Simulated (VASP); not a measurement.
Zr, 2 atoms in the cell. It takes space group P6_3/mmc (No. 194, hexagonal). Conventional cell: a = 3.232 Å, b = 3.232 Å, c = 5.147 Å, α = 90.00°, β = 90.00°, γ = 120.00°. Zr (site symmetry -6m2) has 12 Zr at 3.18 to 3.23 Å within 4.2 Å. 

```yaml
Program: VASP 6.6.1
Task: relaxation of volume and atoms at fixed shape
Functional: r2SCAN
Potentials_or_basis: VASP PAW PBE potentials, release 64 (Zr_sv)
Cutoff: 600 eV
k_mesh: 8 × 8 × 5
Occupations: gaussian, width 0.05 eV
Spin: no spin polarisation
Dipole_correction: no
Further_INCAR_settings: ALGO = Normal; EDIFF = 1e-07; IBRION = 2; EDIFFG = -0.02; NSW = 80; ISIF = 8
```

Potentials or basis: VASP PAW PBE potentials, release 64 (Zr_sv).

Run with:

```sh
$ cat potpaw_PBE.64/Zr_sv/POTCAR > POTCAR
$ cp INCAR.step1 INCAR
$ mpirun -np 1 vasp_std > vasp.out
$ cp INCAR.step2 INCAR
$ mpirun -np 1 vasp_std > vasp.out
```

Hardware: 1 thread of Intel(R) Xeon(R) Platinum 8175M CPU @ 2.50GHz (Skylake/Cascade Lake), on a shared host.

Task: Estimate the wall time of this run.

Result: Wall time 9 min on 1 thread of Intel(R) Xeon(R) Platinum 8175M CPU @ 2.50GHz (Skylake/Cascade Lake), with other jobs on the host, peak memory 0.2 GiB. Counts: k points 30, ion steps 3.
